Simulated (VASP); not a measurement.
Wanted: the native input for a VASP 6.6.1 run.

* Task: single point
* Functional: PBE
* Potentials or basis: VASP PAW PBE potentials, release 64 (Tc_pv)
* Cutoff: 500 eV
* k mesh: 14 × 14 × 14
* Occupations: fermi-dirac, width 0.1 eV
* Spin: no spin polarisation
* Dipole correction: no
* Further INCAR settings: ALGO = Normal; EDIFF = 1e-06; NBANDS = 20

The structure of Tc lies in POSCAR:

```
Tc
1.0
    0.0000000000      2.7699522998      2.7699522998
    2.7699522998      0.0000000000      2.7699522998
    2.7699522998      2.7699522998      0.0000000000
Tc
2
Direct
    0.0000000000      0.0000000000      0.0000000000
    0.2500000000      0.2500000000      0.2500000000
```

This isn't the form of Tc at room conditions, which is hcp.

One way to write it, as run:

INCAR

```
  PREC = Accurate
  ENCUT = 500
  EDIFF = 1E-6
  ISMEAR = -1
  SIGMA = 0.1
  LREAL = F
  LASPH = T
  NELM = 120
  ALGO = Normal
  ISIF = 2
  LWAVE = F
  LCHARG = F
  GGA = PE
  NBANDS = 20
  GGA_COMPAT = F
```

KPOINTS

```
Automatic mesh
0
Gamma
  14 14 14
```

Potentials or basis: VASP PAW PBE potentials, release 64 (Tc_pv).

Run with:

```bash
$ cat potpaw_PBE.64/Tc_pv/POTCAR > POTCAR
$ mpirun -np 1 vasp_std > vasp.out
```

It gave:

| Property | Result |
| --- | --- |
| Pressure | -0.4 GPa |
| Band gap on the k mesh | zero (bands 13 and 14 overlap by 0.98 eV) |

Wall time 72 s on 1 thread of Intel(R) Xeon(R) Processor (Emerald Rapids), on a shared host, peak memory 0.21 GiB.
